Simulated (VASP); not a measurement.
# TaSe2 in VASP: single point with PBEsol+D3(BJ)

Aim: the single point of TaSe2 with PBEsol+D3(BJ).

All numbers are computed with VASP 6.6.1; they aren't measurements. Logs are shortened: lines on timing, memory, paths and dates and some standing lists are left out, and cuts for length are marked.

**1. The cell of the first run**

The cell holds a slab with vacuum, 3 atoms: a = 3.418 Å, b = 3.418 Å, c = 25.160 Å, α = 90.00°, β = 90.00°, γ = 120.00°.

**2. Single point, PBEsol+D3(BJ)**

Contents of INCAR:

```
SYSTEM = TaSe2
PREC     = Accurate       ! precision mode
ENCUT    = 400            ! plane-wave cutoff, eV
EDIFF    = 1E-6           ! SCF threshold, eV
ISMEAR   = 0              ! smearing method
SIGMA    = 0.04           ! smearing width, eV
LREAL    = .FALSE.        ! projectors in reciprocal space
LASPH    = .TRUE.         ! aspherical terms in the spheres
NELM     = 120            ! most SCF steps
ALGO     = Normal         ! electronic algorithm
ISIF     = 2              ! what is computed and relaxed
LWAVE    = .FALSE.        ! write WAVECAR
LCHARG   = .FALSE.        ! write CHGCAR
LDIPOL   = .TRUE.       
IDIPOL   = 3            
DIPOL    = 0.5 0.5 0.642
GGA      = PS             ! functional
IVDW     = 12             ! dispersion correction
NBANDS   = 18             ! bands
GGA_COMPAT= .FALSE.      
NELMDL   = -8
```

Contents of KPOINTS:

```
Automatic mesh
0
G
  12 12 1
  0 0 0
```

Contents of POSCAR:

```
TaSe2
1.0
    3.4180834515      0.0000000000      0.0000000000
   -1.7090417257      2.9601471012      0.0000000000
    0.0000000000      0.0000000000     25.1600000000
Se Ta
2 1
Direct
    0.6666666667      0.3333333333      0.5762798223
    0.6666666667      0.3333333333      0.7084647813
    0.3333333333      0.6666666667      0.6419478158
```

Potentials or basis: VASP PAW PBE potentials, release 64 (Se, Ta_pv).

Launch:

```console
$ cat potpaw_PBE.64/Se/POTCAR potpaw_PBE.64/Ta_pv/POTCAR > POTCAR
$ mpirun -np 1 vasp_std > vasp.out
```

OUTCAR:

```text
SYSTEM = TaSe2
   PREC = Accurate
   ENCUT = 400
   EDIFF = 1E-6
   ISMEAR = 0
   LREAL = .FALSE.
   LASPH = .TRUE.
   NELM = 120
   ISIF = 2
   GGA = PS
   IVDW = 12
   NELMDL = -8
 IVDW          = 12

 ion  position               nearest neighbor table
   1  0.667  0.333  0.576-   3 2.57   3 2.57   3 2.57
   2  0.667  0.333  0.708-   3 2.59   3 2.59   3 2.59
   3  0.333  0.667  0.642-   1 2.57   1 2.57   1 2.57   2 2.59   2 2.59   2 2.59

  LATTYP: Found a hexagonal cell.
 ALAT       =     3.4180834515
 C/A-ratio  =     7.3608501246

  Lattice vectors:

 A1 = (   3.4180834515,   0.0000000000,   0.0000000000)
 A2 = (  -1.7090417257,   2.9601471012,   0.0000000000)
 A3 = (   0.0000000000,   0.0000000000,  25.1600000000)

Analysis of symmetry for initial positions (statically):
=====================================================================
 Subroutine PRICEL returns:
 Original cell was already a primitive cell.

 Routine SETGRP: Setting up the symmetry group for a
 hexagonal supercell.

 Subroutine GETGRP returns: Found  6 space group operations
 (whereof  6 operations were pure point group operations)
 out of a pool of 24 trial point group operations.

The static configuration has the point symmetry C_3v.

Analysis of symmetry for dynamics (positions and initial velocities):
=====================================================================
 Subroutine PRICEL returns:
 Original cell was already a primitive cell.

 Routine SETGRP: Setting up the symmetry group for a
 hexagonal supercell.

 Subroutine GETGRP returns: Found  6 space group operations
 (whereof  6 operations were pure point group operations)
 out of a pool of 24 trial point group operations.

The dynamic configuration has the point symmetry C_3v.

 Subroutine INISYM returns: Found  6 space group operations
 (whereof  6 operations are pure point group operations),
 and found     1 'primitive' translations

----------------------------------------------------------------------------------------

                                     Primitive cell

  volume of cell :     254.5696

  direct lattice vectors                    reciprocal lattice vectors
     3.418083451  0.000000000  0.000000000     0.292561611  0.168910525  0.000000000
    -1.709041726  2.960147101  0.000000000     0.000000000  0.337821049  0.000000000
     0.000000000  0.000000000 25.160000000     0.000000000  0.000000000  0.039745628

  length of vectors
     3.418083451  3.418083451 25.160000000     0.337821049  0.337821049  0.039745628

  position of ions in fractional coordinates (direct lattice)
[... 85 lines left out ...]
   PSTRESS=    0.0 pullay stress
   NELECT =      23.0000    total number of electrons
   NUPDOWN=      -1.0000    fix difference up-down
   EMIN   =  10.00;   EMAX   =-10.00  energy-range for DOS
   EFERMI =   0.00;   METHOD = LEGACY
   ISMEAR =     0;   SIGMA  =   0.04  broadening in eV -4-tet -1-fermi 0-gaus
   EFERMI_NEDOS =   21; number of points for ismear=-14 and -15
   IALGO  =     38    algorithm
   IMIX   =      4    mixing-type and parameters
     AMIX     =   0.40;   BMIX     =  1.00
     AMIX_MAG =   1.60;   BMIX_MAG =  1.00
  volume/ion in A,a.u.               =      84.86       572.64
  Fermi-wavevector in a.u.,A,eV,Ry     =   0.734596  1.388185  7.342130  0.539631
  Thomas-Fermi vector in A             =   1.827588
   LORBIT       =      0    0 simple, 1 ext, 2 COOP (PROOUT), +10 PAW based schemes
   GGA     = PS    functional components
   LHFCALC =     F    Hartree Fock is set to
   AEXX    =    0.0000 exact exchange contribution
   IVDW    =    12    specifies the selected vdW correction
   LEPSILON=     F    determine dielectric tensor
   LRPA    =     F    only Hartree local field effects (RPA)
 non-spin polarized calculation
 Gauss-broadening in eV      SIGMA  =   0.04
  energy-cutoff  :      400.00
  volume of cell :      254.57
 maximum number of plane-waves:      4691
 NGX is ok and might be reduce to    24
   NGX = 11   NGY = 11   NGZ = 83

 dipolmoment           0.000000      0.000000     -0.000042 electrons x Angstroem

 number of electron      23.0000004 magnetization

 dipolmoment           0.000000      0.000000      0.002092 electrons x Angstroem

 Free energy of the ion-electron system (eV)
  ---------------------------------------------------
  ext. energy  EPLUGINS =         0.00000000
  ---------------------------------------------------
  free energy    TOTEN  =       -22.67861948 eV

  energy without entropy =      -22.67673172  energy(sigma->0) =      -22.67767560

 E-fermi :  -3.0568     XC(G=0):  -3.0697

 val. band max:       -3.0849772736   @ k =   0.2500   0.1667   0.0000
 cond. band min:      -2.9288391764   @ k =   0.3333   0.1667   0.0000
 fundamental gap:      0.1561380973
 Fermi energy:        -3.0567752240

 k-point     1 :       0.0000    0.0000    0.0000
  band No.  band energies     occupation
      1     -37.5043      2.00000
      2     -37.4183      2.00000
      3     -37.4183      2.00000
      4     -17.1816      2.00000
      5     -15.9021      2.00000
      6      -8.5768      2.00000
[... 376 lines left out ...]
      5     -15.0757      2.00000
      6      -7.7451      2.00000
[... 10 lines left out ...]
     17       3.2787      0.00000
     18       3.7043      0.00000

------------------------ aborting loop because EDIFF is reached ----------------------------------------

 vacuum level on the upper side and lower side of the slab       (xc-potential included)         0.006        -0.030

 Edisp (eV)   -0.81620

 E8    (eV) :    -0.5737

  FORCE on cell =-STRESS in cart. coord.  units (eV):
  Direction    XX          YY          ZZ          XY          YZ          ZX
  --------------------------------------------------------------------------------------
  -------------------------------------------------------------------------------------
  Total      -0.57247    -0.57247     0.21708    -0.00000     0.00000    -0.00000
  in kB      -3.60294    -3.60294     1.36626    -0.00000     0.00000    -0.00000
  external pressure =       -1.95 kB  Pullay stress =        0.00 kB

 VOLUME and BASIS-vectors are now :
 -----------------------------------------------------------------------------
  energy-cutoff  :      400.00
  volume of cell :      254.57
      direct lattice vectors                 reciprocal lattice vectors
     3.418083451  0.000000000  0.000000000     0.292561611  0.168910525  0.000000000
    -1.709041726  2.960147101  0.000000000     0.000000000  0.337821049  0.000000000
     0.000000000  0.000000000 25.160000000     0.000000000  0.000000000  0.039745628

 POSITION                                       TOTAL-FORCE (eV/Angst)
 -----------------------------------------------------------------------------------
      1.70904      0.98672     14.49920        -0.000000     -0.000000     -0.187940
      1.70904      0.98672     17.82497        -0.000000     -0.000000     -0.038328
     -0.00000      1.97343     16.15141         0.000000      0.000000      0.226268
 -----------------------------------------------------------------------------------
    total drift:                                0.000000     -0.000000     -0.000638

  FREE ENERGIE OF THE ION-ELECTRON SYSTEM (eV)
  ---------------------------------------------------
  free  energy   TOTEN  =       -23.4948240484 eV

  energy  without entropy=      -23.4929362961  energy(sigma->0) =      -23.49388017

 vacuum level on the upper side and lower side of the slab         2.419         2.382
```

OSZICAR:

```text
N       E                     dE             d eps       ncg     rms          rms(c)
DAV:   1     0.113447383904E+03    0.11345E+03   -0.90600E+03   852   0.755E+02
DAV:   2    -0.120315824633E+02   -0.12548E+03   -0.12157E+03   920   0.175E+02
DAV:   3    -0.236373974348E+02   -0.11606E+02   -0.11530E+02  1010   0.526E+01
DAV:   4    -0.238056045378E+02   -0.16821E+00   -0.16768E+00  1006   0.720E+00
[... 16 lines left out ...]
DAV:  21    -0.226785959025E+02   -0.48064E-04   -0.17592E-06   724   0.403E-03    0.790E-04
DAV:  22    -0.226786070028E+02   -0.11100E-04   -0.19008E-07   770   0.149E-03    0.480E-04
DAV:  23    -0.226786169230E+02   -0.99202E-05   -0.37164E-07   714   0.166E-03    0.263E-04
DAV:  24    -0.226786185295E+02   -0.16065E-05   -0.37292E-08   692   0.564E-04    0.161E-04
DAV:  25    -0.226786194767E+02   -0.94724E-06   -0.27052E-08   636   0.436E-04
   1 F= -.23494824E+02 E0= -.23493880E+02  d E =-.188775E-02
```

stdout:

```text
POSCAR found type information on POSCAR SeTa
 POSCAR found :  2 types and       3 ions
 scaLAPACK will be used
 -----------------------------------------------------------------------------
|                                                                             |
|                                                                             |
|     You enforced a specific xc type in the INCAR file but a different       |
|     I HOPE YOU KNOW WHAT YOU ARE DOING!                                     |
|                                                                             |
 -----------------------------------------------------------------------------

 LDA part: xc-table for (Slater+PW92), standard interpolation
 POSCAR, INCAR and KPOINTS ok, starting setup
 FFT: planning ... GRIDC
 FFT: planning ... GRID_SOFT
 FFT: planning ... GRID
 WAVECAR not read
 entering main loop
```

It took 3 min on 1 thread of Intel Xeon 8259CL, shared host; peak memory 0.32 GiB.

What came out:

```
Free energy                : -23.4948 eV
Largest force              : 0.226 eV/Å
Band gap on the k mesh     : zero (an odd number of electrons rules out a gap without spin polarisation)
Dispersion energy per atom : -0.272 eV
```

Forces in eV/Å, atoms in the order of the input:
```
Se   0.000  0.000 -0.188
Se   0.000  0.000 -0.038
Ta   0.000  0.000  0.226
```

Levels at points of the mesh, in eV from the Fermi level:
```csv
k point,band 8,band 9,band 10,band 11,band 12,band 13,band 14,band 15
"(0.00, 0.00, 0.00)",-1.90,-1.56,-0.77,-0.77,0.71,3.37,3.37,3.52
"(0.50, 0.00, 0.00)",-3.61,-2.48,-1.49,-0.79,-0.34,3.32,3.65,4.23
```

Caveat: the PAW data sets were made with another functional, which shifts forces and pressure a little; spin-orbit coupling is left out, which moves the levels of the heavy elements.
